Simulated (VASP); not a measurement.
Wanted: the native input for a VASP 6.6.1 run.

| Property | Result |
| --- | --- |
| Task | relaxation of cell and atoms |
| Functional | PBEsol |
| Potentials or basis | VASP PAW PBE potentials, release 64 (Si, O) |
| Cutoff | 600 eV |
| k mesh | 7 × 7 × 7 |
| Occupations | fermi-dirac, width 0.05 eV |
| Spin | no spin polarisation |
| Dipole correction | no |
| Further INCAR settings | ALGO = Normal; EDIFF = 1e-07; IBRION = 2; EDIFFG = -0.01; NSW = 60; ISIF = 3 |

The structure of SiO2 lies in POSCAR:

```
SiO2
1.0
    0.0000000000      4.7162571100      7.3627753715
    2.3595806657      0.0000000000      7.3627753715
    2.3595806657      4.7162571100      0.0000000000
Si O
4 8
Direct
    0.9367689200      0.9367689200      0.5632310800
    0.6867689200      0.6867689200      0.3132310800
    0.3132310800      0.3132310800      0.6867689200
    0.5632310800      0.5632310800      0.9367689200
    0.0634396000      0.4365604000      0.0634396000
    0.4365604000      0.0634396000      0.4365604000
    0.8134396000      0.1865604000      0.8134396000
    0.1865604000      0.8134396000      0.1865604000
    0.1250000000      0.6250000000      0.6250000000
    0.6250000000      0.6250000000      0.6250000000
    0.6250000000      0.6250000000      0.1250000000
    0.6250000000      0.1250000000      0.6250000000
```

The input as run:

INCAR

```
ALGO = Normal
EDIFF = 1E-7
EDIFFG = -0.01
ENCUT = 600
GGA = PS
IBRION = 2
ISIF = 3
ISMEAR = -1
KPAR = 4
LASPH = T
LCHARG = F
LREAL = F
LWAVE = F
NELM = 60
NSW = 60
PREC = Accurate
SIGMA = 0.05
```

KPOINTS

```
k-points
0
Gamma
  7 7 7
```

Potentials or basis: VASP PAW PBE potentials, release 64 (Si, O).

Run with:

```bash
$ cat potpaw_PBE.64/Si/POTCAR potpaw_PBE.64/O/POTCAR > POTCAR
$ mpirun -np 4 vasp_std > vasp.out
```

It gave:

```json
{"Relaxed volume": "13.84 Å³/atom", "Relaxed cell": "a = 8.786 Å, b = 7.767 Å, c = 5.299 Å, α = 82.16°, β = 61.14°, γ = 36.70°", "Space group after relaxing (to 0.1 Å)": "Fddd (No. 70)", "Energy gained by relaxing": "1.9 meV/atom", "Ionic steps": "7", "Pressure after relaxing": "0.0 GPa", "Largest force after relaxing": "0.007 eV/Å", "Band gap on the k mesh": "5.61 eV"}
```

Caveat: the PAW data sets were made with another functional, which shifts forces and pressure a little.

It took 22 min on 4 MPI ranks on Oxide Virtual Turin-like Processor, with other jobs on the host, peak memory 0.7 GiB a rank.
